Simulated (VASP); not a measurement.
Here is a VASP 6.6.1 calculation.

INCAR

```
  ALGO = Normal
  EDIFF = 1E-7
  EDIFFG = -0.002
  ENCUT = 450
  GGA_COMPAT = F
  IBRION = 2
  ISIF = 2
  ISMEAR = 0
  LASPH = T
  LCHARG = F
  LREAL = F
  LWAVE = F
  NELM = 120
  NELMIN = 4
  NSW = 60
  PREC = Accurate
  SIGMA = 0.02
```

KPOINTS

```
k-points
0
Gamma
  9 9 9
```

The input POSCAR:

```
BP
1.0
   -0.0181238036      2.2497066006      2.2497066006
    2.2497066006     -0.0181238036      2.2497066006
    2.2497066006      2.2497066006     -0.0181238036
B P
1 1
Direct
   -0.0003523589     -0.0003523589     -0.0003523589
    0.2503523589      0.2503523589      0.2503523589
```

Potentials or basis: VASP PAW LDA potentials, release 64 (B, P).

Run with:

```console
$ cat potpaw_LDA.64/B/POTCAR potpaw_LDA.64/P/POTCAR > POTCAR
$ mpirun -np 1 vasp_std > vasp.out
```

(1) What does it give for the band gap on the k mesh?

## Answers

(1) 1.11 eV (least direct gap 3.27 eV).

Caveat: the cell differs from its parent crystal (strained cell).

Timing: the LDA relaxation behind this (2 atoms in its input) took 8 s of wall time on one MPI rank of Intel Xeon 8481C. The host was shared, so the time is rough.
